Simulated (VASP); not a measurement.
# Ag (I4/mmm) in VASP: a series of runs

The runs below take Ag through single point, with PBE.

Program: VASP 6.6.1. These are calculated values, not measurements. Logs are shortened: lines on timing, memory, paths and dates and some standing lists are left out, and cuts for length are marked.

## (1) The cell of the first run

The structure is tetragonal, space group I4/mmm (No. 139). Conventional cell: a = 3.152 Å, b = 3.152 Å, c = 4.147 Å, α = 90.00°, β = 90.00°, γ = 90.00°. Within 4.2 Å of Ag (site symmetry 4/mmm) lie 14 Ag at 3.04 to 4.15 Å.

## (2) Single point, PBE (strain +0.0750 x Voigt [1, 1, 0, 0, 0, 0])

INCAR reads:

```
SYSTEM = Ag
  PREC = Accurate
  ENCUT = 520
  EDIFF = 1E-7
  ISMEAR = 0
  SIGMA = 0.15
  LREAL = .False.
  LASPH = .True.
  NELM = 80
  ALGO = Fast
  ISIF = 2
  LWAVE = .False.
  LCHARG = .False.
  GGA = PE
  NBANDS = 12
```

KPOINTS reads:

```
regular mesh
0
Gamma
  24 24 24
  0 0 0
```

POSCAR reads:

```
Ag
1.0
    0.0000000000      2.2291153764      2.0735956990
    2.2291153764      0.0000000000      2.0735956990
    2.2291153764      2.2291153764      0.0000000000
Ag
1
Direct
    0.0000000000      0.0000000000      0.0000000000
```

Potentials or basis: VASP PAW PBE potentials, release 64 (Ag).

Run with:

```console
$ cat potpaw_PBE.64/Ag/POTCAR > POTCAR
$ mpirun -np 1 vasp_std > vasp.out
```

OUTCAR:

```text
SYSTEM = Ag
   PREC = Accurate
   ENCUT = 520
   EDIFF = 1E-7
   ISMEAR = 0
   LREAL = .False.
   LASPH = .True.
   NELM = 80
   ISIF = 2
   GGA = PE

 ion  position               nearest neighbor table
   1  0.000  0.000  0.000-

  LATTYP: Found a body centered tetragonal cell.
 ALAT       =     3.1524451974
 C/A-ratio  =     1.3155474999

  Lattice vectors:

 A1 = (   0.0000000000,  -2.2291153764,  -2.0735956990)
 A2 = (   0.0000000000,   2.2291153764,  -2.0735956990)
 A3 = (   2.2291153764,   0.0000000000,   2.0735956990)

Analysis of symmetry for initial positions (statically):
=====================================================================
 Subroutine PRICEL returns:
 Original cell was already a primitive cell.

 Routine SETGRP: Setting up the symmetry group for a
 body centered tetragonal supercell.

 Subroutine GETGRP returns: Found 16 space group operations
 (whereof 16 operations were pure point group operations)
 out of a pool of 16 trial point group operations.

The static configuration has the point symmetry D_4h.

Analysis of symmetry for dynamics (positions and initial velocities):
=====================================================================
 Subroutine PRICEL returns:
 Original cell was already a primitive cell.

 Routine SETGRP: Setting up the symmetry group for a
 body centered tetragonal supercell.

 Subroutine GETGRP returns: Found 16 space group operations
 (whereof 16 operations were pure point group operations)
 out of a pool of 16 trial point group operations.

The dynamic configuration has the point symmetry D_4h.

 Subroutine INISYM returns: Found 16 space group operations
 (whereof 16 operations are pure point group operations),
 and found     1 'primitive' translations

----------------------------------------------------------------------------------------

                                     Primitive cell

  volume of cell :      20.6072

  direct lattice vectors                    reciprocal lattice vectors
     0.000000000  2.229115376  2.073595699    -0.224304226  0.224304226  0.241127043
     2.229115376  0.000000000  2.073595699     0.224304226 -0.224304226  0.241127043
     2.229115376  2.229115376  0.000000000     0.224304226  0.224304226 -0.241127043

  length of vectors
     3.044462922  3.044462922  3.152445197     0.398455798  0.398455798  0.398455798

  position of ions in fractional coordinates (direct lattice)
     0.000000000  0.000000000  0.000000000

  ion indices of the primitive-cell ions
   primitive index   ion index
                 1           1

----------------------------------------------------------------------------------------

 KPOINTS: regular mesh

Automatic generation of k-mesh.
 Grid dimensions read from file:
 generate k-points for:   24   24   24

 Generating k-lattice:

  Cartesian coordinates                     Fractional coordinates (reciprocal lattice)
    -0.009346009  0.009346009  0.010046960     0.041666667 -0.000000000  0.000000000
     0.009346009 -0.009346009  0.010046960    -0.000000000  0.041666667  0.000000000
     0.009346009  0.009346009 -0.010046960     0.000000000  0.000000000  0.041666667

  Length of vectors
     0.016602325  0.016602325  0.016602325

  Shift w.r.t. Gamma in fractional coordinates (k-lattice)
     0.000000000  0.000000000  0.000000000

 Subroutine IBZKPT returns following result:
 ===========================================

 Found   1063 irreducible k-points:

 Following reciprocal coordinates:
            Coordinates               Weight
  0.000000  0.000000  0.000000      1.000000
  0.041667 -0.000000  0.000000      8.000000
  0.083333  0.000000  0.000000      8.000000
  0.125000  0.000000  0.000000      8.000000
  0.166667 -0.000000  0.000000      8.000000
  0.208333  0.000000  0.000000      8.000000
[... 16 lines left out ...]
  0.416667  0.041667  0.000000      8.000000
  0.458333  0.041667  0.000000      8.000000
 [... further k-points ...]
   k-points           NKPTS =   1063   k-points in BZ     NKDIM =   1063   number of bands    NBANDS=     12
   number of dos      NEDOS =    301   number of ions     NIONS =      1
   total plane-waves  NPLWV =  13824
   dimension x,y,z NGX =    24 NGY =   24 NGZ =   24
   dimension x,y,z NGXF=    48 NGYF=   48 NGZF=   48
   ions per type =               1
   NGX,Y,Z   is equivalent  to a cutoff of  13.11, 13.11, 12.66 a.u.
   NGXF,Y,Z  is equivalent  to a cutoff of  26.21, 26.21, 25.31 a.u.
 SYSTEM =  Ag
   PREC   = accura    normal or accurate (medium, high low for compatibility)
   ISTART =      0    job   : 0-new  1-cont  2-samecut
   ICHARG =      2    charge: 1-file 2-atom 10-const
   ISPIN  =      1    spin polarized calculation?
   LNONCOLLINEAR =      F non collinear calculations
   LSORBIT =      F    spin-orbit coupling
   LASPH  =      T    aspherical Exc in radial PAW
   ENCUT  =  520.0 eV  38.22 Ry    6.18 a.u.   5.66  5.66  5.86*2*pi/ulx,y,z
   NELM   =     80;   NELMIN=  2; NELMDL= -5     # of ELM steps
   EDIFF  = 0.1E-06   stopping-criterion for ELM
   LREAL  =      F    real-space projection
   EDIFFG = 0.1E-05   stopping-criterion for IOM
   NSW    =      0    number of steps for IOM
   IBRION =     -1    ionic relax: 0-MD 1-quasi-New 2-CG
   NFREE  =      0    steps in history (QN), initial steepest desc. (CG)
   ISIF   =      2    stress and relaxation
   ISYM   =      2    0-nonsym 1-usesym 2-fastsym
   POTIM  = 0.5000    time-step for ionic-motion
   TEBEG  =    0.0;   TEEND  =   0.0 temperature during run
   PSTRESS=    0.0 pullay stress
   NELECT =      11.0000    total number of electrons
   NUPDOWN=      -1.0000    fix difference up-down
   EMIN   =  10.00;   EMAX   =-10.00  energy-range for DOS
   EFERMI =   0.00;   METHOD = LEGACY
   ISMEAR =     0;   SIGMA  =   0.15  broadening in eV -4-tet -1-fermi 0-gaus
   EFERMI_NEDOS =   21; number of points for ismear=-14 and -15
   IALGO  =     68    algorithm
   IMIX   =      4    mixing-type and parameters
     AMIX     =   0.40;   BMIX     =  1.00
     AMIX_MAG =   1.60;   BMIX_MAG =  1.00
  volume/ion in A,a.u.               =      20.61       139.06
  Fermi-wavevector in a.u.,A,eV,Ry     =   1.328004  2.509563 23.995156  1.763594
  Thomas-Fermi vector in A             =   2.457274
   LORBIT       =      0    0 simple, 1 ext, 2 COOP (PROOUT), +10 PAW based schemes
   GGA     = PE    functional components
   LHFCALC =     F    Hartree Fock is set to
   AEXX    =    0.0000 exact exchange contribution
   IVDW    =     0    specifies the selected vdW correction
   LEPSILON=     F    determine dielectric tensor
   LRPA    =     F    only Hartree local field effects (RPA)
 non-spin polarized calculation
 RMM-DIIS sequential band-by-band and
 Gauss-broadening in eV      SIGMA  =   0.15
  energy-cutoff  :      520.00
  volume of cell :       20.61
 maximum number of plane-waves:       572
   NGX = 11   NGY = 11   NGZ = 11

 number of electron      11.0000001 magnetization

 Free energy of the ion-electron system (eV)
  ---------------------------------------------------
  ext. energy  EPLUGINS =         0.00000000
  ---------------------------------------------------
  free energy    TOTEN  =        -2.62917954 eV

  energy without entropy =       -2.62608957  energy(sigma->0) =       -2.62763455

 E-fermi :   6.1077     XC(G=0): -11.1152

 val. band max:        6.1071239592   @ k =   0.5000   0.0417   0.1667
 cond. band min:       6.1164260665   @ k =   0.5000   0.1250   0.3750
 fundamental gap:      0.0093021073
 Fermi energy:         6.1076990029

 k-point     1 :       0.0000    0.0000    0.0000
  band No.  band energies     occupation
      1      -0.4195      2.00000
      2       1.7540      2.00000
      3       1.7540      2.00000
      4       2.0663      2.00000
      5       2.4122      2.00000
      6       2.7287      2.00000
      7      21.6329      0.00000
      8      23.8977      0.00000
      9      23.8977      0.00000
     10      24.3494      0.00000
     11      28.2780      0.00000
     12      28.4415      0.00000

 k-point     2 :       0.0417   -0.0000    0.0000
  band No.  band energies     occupation
      1      -0.3725      2.00000
      2       1.7542      2.00000
      3       1.7654      2.00000
      4       2.0682      2.00000
      5       2.4108      2.00000
      6       2.7227      2.00000
      7      21.6081      0.00000
      8      23.4995      0.00000
      9      23.8861      0.00000
     10      24.2274      0.00000
     11      28.1300      0.00000
     12      28.5692      0.00000

 k-point     3 :       0.0833    0.0000    0.0000
  band No.  band energies     occupation
      1      -0.2339      2.00000
      2       1.7534      2.00000
      3       1.7962      2.00000
      4       2.0768      2.00000
      5       2.4095      2.00000
      6       2.7066      2.00000
      7      21.3532      0.00000
      8      22.6288      0.00000
      9      23.8464      0.00000
     10      24.1538      0.00000
     11      27.6092      0.00000
     12      28.4454      0.00000

 k-point     4 :       0.1250    0.0000    0.0000
  band No.  band energies     occupation
      1      -0.0132      2.00000
      2       1.7538      2.00000
      3       1.8357      2.00000
      4       2.0964      2.00000
      5       2.4185      2.00000
      6       2.6863      2.00000
      7      20.3444      0.00000
      8      22.2518      0.00000
      9      23.7639      0.00000
     10      24.0949      0.00000
     11      27.0599      0.00000
     12      27.9342      0.00000

 k-point     5 :       0.1667   -0.0000    0.0000
  band No.  band energies     occupation
      1       0.2655      2.00000
      2       1.7762      2.00000
      3       1.8667      2.00000
      4       2.1235      2.00000
      5       2.4535      2.00000
      6       2.6727      2.00000
      7      18.9131      0.00000
      8      22.1545      0.00000
      9      23.6153      0.00000
     10      24.0310      0.00000
     11      26.6655      0.00000
     12      27.3500      0.00000
[... 228 lines left out ...]
      1       0.8477      2.00000
      2       1.8141      2.00000
      3       2.0906      2.00000
      4       2.6175      2.00000
      5       2.9311      2.00000
      6       3.3015      2.00000
      7      13.3529      0.00000
      8      21.0113      0.00000
      9      21.5246      0.00000
     10      24.5159      0.00000
     11      26.5605      0.00000
     12      27.0711      0.00000

 k-point    22 :       0.3750    0.0417    0.0000
  band No.  band energies     occupation
      1       0.8167      2.00000
      2       1.7748      2.00000
      3       2.0549      2.00000
      4       2.7675      2.00000
      5       3.0534      2.00000
      6       4.0016      2.00000
      7      11.9592      0.00000
      8      20.7683      0.00000
      9      21.2492      0.00000
     10      24.0449      0.00000
     11      26.3494      0.00000
     12      26.8892      0.00000

 k-point    23 :       0.4167    0.0417    0.0000
  band No.  band energies     occupation
      1       0.7791      2.00000
      2       1.7408      2.00000
      3       2.0218      2.00000
      4       2.8766      2.00000
      5       3.1507      2.00000
      6       4.8173      2.00000
      7      10.6601      0.00000
      8      20.5784      0.00000
      9      21.0554      0.00000
     10      23.5852      0.00000
     11      26.1848      0.00000
     12      26.7947      0.00000

 k-point    24 :       0.4583    0.0417    0.0000
  band No.  band energies     occupation
      1       0.7499      2.00000
      2       1.7163      2.00000
      3       1.9975      2.00000
      4       2.9566      2.00000
      5       3.2118      2.00000
      6       5.6486      1.99999
      7       9.5249      0.00000
      8      20.4598      0.00000
      9      20.9694      0.00000
     10      23.1814      0.00000
     11      26.0559      0.00000
     12      26.7548      0.00000

 [... further k-points ...]

------------------------ aborting loop because EDIFF is reached ----------------------------------------

  FORCE on cell =-STRESS in cart. coord.  units (eV):
  Direction    XX          YY          ZZ          XY          YZ          ZX
  --------------------------------------------------------------------------------------
  -------------------------------------------------------------------------------------
  Total       -1.1376251     -1.1376251     -1.0302616      0.0000000      0.0000000      0.0000000
  in kB      -88.4485224    -88.4485224    -80.1011817      0.0000000      0.0000000      0.0000000
  external PRESSURE =     -85.6660755 kB  Pullay stress =       0.0000000 kB

 VOLUME and BASIS-vectors are now :
 -----------------------------------------------------------------------------
  energy-cutoff  :      520.00
  volume of cell :       20.61
      direct lattice vectors                 reciprocal lattice vectors
     0.000000000  2.229115376  2.073595699    -0.224304226  0.224304226  0.241127043
     2.229115376  0.000000000  2.073595699     0.224304226 -0.224304226  0.241127043
     2.229115376  2.229115376  0.000000000     0.224304226  0.224304226 -0.241127043

 POSITION                                       TOTAL-FORCE (eV/Angst)
 -----------------------------------------------------------------------------------
      0.00000      0.00000      0.00000         0.000000      0.000000      0.000000
 -----------------------------------------------------------------------------------
    total drift:                               -0.000000      0.000000     -0.000000

  FREE ENERGIE OF THE ION-ELECTRON SYSTEM (eV)
  ---------------------------------------------------
  free  energy   TOTEN  =        -2.6291795365 eV

  energy  without entropy=       -2.6260895724  energy(sigma->0) =       -2.62763455
```

Run time: 74 s. Hardware: 1 thread of Intel Xeon 6975P-C (Granite Rapids), shared host; peak memory 0.36 GiB.

What came out:

```yaml
Free_energy: -2.6292 eV
Pressure: -8.6 GPa
Band_gap_on_the_k_mesh: zero (an odd number of electrons rules out a gap without spin polarisation)
```

Stress tensor (GPa, compression positive):
```
-8.84  0.00  0.00
 0.00 -8.84  0.00
 0.00  0.00 -8.01
```

Levels at points of the mesh, in eV from the Fermi level:
```csv
k point,band 3,band 4,band 5,band 6,band 7,band 8,band 9,band 10
"(0.00, 0.00, 0.00)",-4.35,-4.04,-3.70,-3.38,15.53,17.79,17.79,18.24
"(0.50, 0.00, 0.00)",-4.11,-3.03,-2.88,0.05,2.65,14.32,15.12,17.14
"(0.50, 0.50, 0.00)",-2.98,-2.79,-2.79,2.48,6.43,8.92,8.92,14.09
"(0.50, 0.00, 0.50)",-2.99,-2.93,-2.71,1.39,4.84,10.09,10.14,15.39
```

Caveat: the cell differs from its parent crystal (strain +0.0750 x Voigt [1, 1, 0, 0, 0, 0]); the cell stands under tension.

## (3) Single point, PBE (strain +0.1125 x Voigt [1, 1, 0, 0, 0, 0])

INCAR reads:

```
ALGO     = Fast           # electronic algorithm
EDIFF    = 1E-7           # SCF threshold, eV
ENCUT    = 520            # plane-wave cutoff, eV
GGA      = PE             # functional
ISIF     = 2              # what is computed and relaxed
ISMEAR   = 0              # smearing method
LASPH    = T              # aspherical terms in the spheres
LCHARG   = T              # write CHGCAR
LELF     = T              # ELF
LREAL    = F              # projectors in reciprocal space
LVHAR    = T            
LWAVE    = F              # write WAVECAR
NBANDS   = 12             # bands
NELM     = 80             # most SCF steps
PREC     = Accurate       # precision mode
SIGMA    = 0.15           # smearing width, eV
```

KPOINTS reads:

```
k-points
0
Gamma
  24 24 24
```

POSCAR reads:

```
Ag
1.0
    0.0000000000      2.3068752151      2.0735956990
    2.3068752151      0.0000000000      2.0735956990
    2.3068752151      2.3068752151      0.0000000000
Ag
1
Direct
    0.0000000000      0.0000000000      0.0000000000
```

Potentials or basis: VASP PAW PBE potentials, release 64 (Ag).

Run with:

```console
$ cat potpaw_PBE.64/Ag/POTCAR > POTCAR
$ mpirun -np 1 vasp_std > vasp.out
```

Run time: 69 s. Hardware: 1 thread of Intel Xeon 6975P-C (Granite Rapids), shared host; peak memory 0.36 GiB.

The run converged. Its results:

| Property | Result |
| --- | --- |
| Free energy | -2.5402 eV |
| Pressure | -10.3 GPa |
| Band gap on the k mesh | zero (an odd number of electrons rules out a gap without spin polarisation) |

Stress tensor (GPa, compression positive):
```
-10.55   0.00   0.00
  0.00 -10.55   0.00
  0.00   0.00  -9.81
```

Levels at points of the mesh, in eV from the Fermi level:
```
           k point  band 2  band 3  band 4  band 5  band 6  band 7  band 8  band 9  band 10  band 11
(0.00, 0.00, 0.00)   -4.21   -4.21   -3.82   -3.68   -3.28   15.35   17.18   17.18    17.64    21.14
(0.50, 0.00, 0.00)   -4.31   -3.89   -3.05   -2.85    0.21    2.37   13.77   14.12    17.20    18.52
(0.50, 0.50, 0.00)   -5.03   -2.96   -2.80   -2.80    2.86    6.44    8.27    8.27    12.98    13.38
(0.50, 0.00, 0.50)   -5.02   -3.00   -2.98   -2.71    1.32    4.21    9.93   10.05    14.88    14.97
```

Caveat: the cell differs from its parent crystal (strain +0.1125 x Voigt [1, 1, 0, 0, 0, 0]); the cell stands under tension.
